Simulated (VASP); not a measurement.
Here is a VASP 6.6.1 calculation.

Contents of INCAR:

```
SYSTEM = LiF
  PREC = Accurate
  ENCUT = 750
  EDIFF = 1E-6
  ISMEAR = 0
  SIGMA = 0.02
  LREAL = .FALSE.
  LASPH = .TRUE.
  NELM = 120
  ALGO = Normal
  ISIF = 2
  LWAVE = .FALSE.
  LCHARG = .FALSE.
  NBANDS = 12
  GGA_COMPAT = .FALSE.
```

Contents of KPOINTS:

```
Automatic mesh
0
G
  10 10 10
  0 0 0
```

POSCAR

```
LiF
1.0
    0.0000000000      1.9544544181      1.9544544181
    1.9544544181      0.0000000000      1.9544544181
    1.9544544181      1.9544544181      0.0000000000
Li F
1 1
Direct
    0.0000000000      0.0000000000      0.0000000000
    0.5000000000      0.5000000000      0.5000000000
```

Potentials or basis: VASP PAW LDA potentials, release 64 (Li_sv, F).

The run is started by

```sh
$ cat potpaw_LDA.64/Li_sv/POTCAR potpaw_LDA.64/F/POTCAR > POTCAR
$ mpirun -np 1 vasp_std > vasp.out
```

(1) Estimate the band gap on the k mesh.

(2) Predict the pressure.

Results:

(1) 9.68 eV.

(2) -0.5 GPa.

Cost: the LDA single point behind this (2 atoms in its input) needed 18 s on one MPI rank of Intel Xeon 8481C. The host was shared with other jobs.
